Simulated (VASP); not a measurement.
TiN:

```xyz
2
Lattice="0.0000 2.1829 2.1829 2.1829 0.0000 2.1829 2.1829 2.1829 0.0000" Properties=species:S:1:pos:R:3 pbc="T T T"
Ti    0.0000    0.0000    0.0000
N     2.1829    2.1829    2.1829
```

Base run:

| Property | Result |
| --- | --- |
| Program | VASP 6.6.1 |
| Functional | PBEsol |
| Potentials or basis | VASP PAW PBE potentials, release 64 (Ti_sv, N) |
| Cutoff | 520 eV |
| k mesh | 20 × 20 × 20 |
| Occupations | gaussian, width 0.15 eV |
| Spin | collinear spin |
| Starting moments | [0.75, 0.0] μB |
| Fixed moment | 0.75 μB |

Its results: pressure -22.4 GPa; site moments Ti +0.58; N +0.03 μB.

Task: The run is repeated on the same cell with these changes: fixed moment from 0.75 μB to 0.5 μB; moments at the start from [0.75, 0.0] to [0.5, 0.0]. What comes out?

Result: Pressure -24.6 GPa; site moments Ti +0.39; N +0.01 μB.

Caveats: the cell stands under tension; the PAW data sets were made with another functional, which shifts forces and pressure a little; the total moment is fixed, so each spin has its own Fermi level and the state may be an excited one.

Time and hardware: of two timed runs behind this (PBEsol single point; inputs of 2 atoms), the shorter took 2.4 min of wall time and the longer 2.5 min, on one MPI rank of AMD EPYC 9R45 (Zen 5). Launch command: `mpirun -np 1 vasp_std > vasp.out`. The hosts were shared with other jobs.
